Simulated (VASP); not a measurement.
B3N:

```xyz
4
Lattice="3.2886 0.0000 0.0000 0.0000 3.2886 0.0000 0.0000 0.0000 3.2886" Properties=species:S:1:pos:R:3 pbc="T T T"
B     1.6443    0.0000    0.0000
B     0.0000    1.6443    0.0000
B     0.0000    0.0000    1.6443
N     0.0000    0.0000    0.0000
```

```yaml
Program: VASP 6.6.1
Task: relaxation of cell and atoms
Functional: PBE
Potentials_or_basis: VASP PAW PBE potentials, release 64 (B, N)
Cutoff: 600 eV
k_mesh: 14 × 14 × 14
Occupations: gaussian, width 0.1 eV
Spin: no spin polarisation
```

At the start: pressure -5.0 GPa; volume 8.89 Å³/atom.

Problem. How do energy, volume and symmetry change on relaxing?

Solution. Over 3 steps the energy falls by 6.6 meV/atom and the volume is 8.50 Å³/atom (-4.4 %); space group Pm-3m (No. 221, to 0.1 Å) before and after.

Step by step:
```csv
step,energy change (eV),largest force (eV/Å),pressure (GPa),volume (Å³)
1,0.0000,0.0000,-4.98,35.57
2,-0.0258,0.0000,-0.68,34.16
3,-0.0262,0.0000,-0.01,33.98
```

Final structure:
```
CELL_PARAMETERS angstrom
3.23909 0.00000 0.00000
0.00000 3.23909 0.00000
0.00000 0.00000 3.23909
ATOMIC_POSITIONS crystal
B 0.50000 0.00000 0.00000
B 0.00000 0.50000 0.00000
B 0.00000 0.00000 0.50000
N 0.00000 0.00000 0.00000
```

Timing: the PBE cell relaxation behind this (4 atoms in its input) needed 83 s of wall time on one MPI rank of Intel Xeon (Emerald Rapids). Launch command: `mpirun -np 1 vasp_std > vasp.out`. The host was shared, so the time is rough.
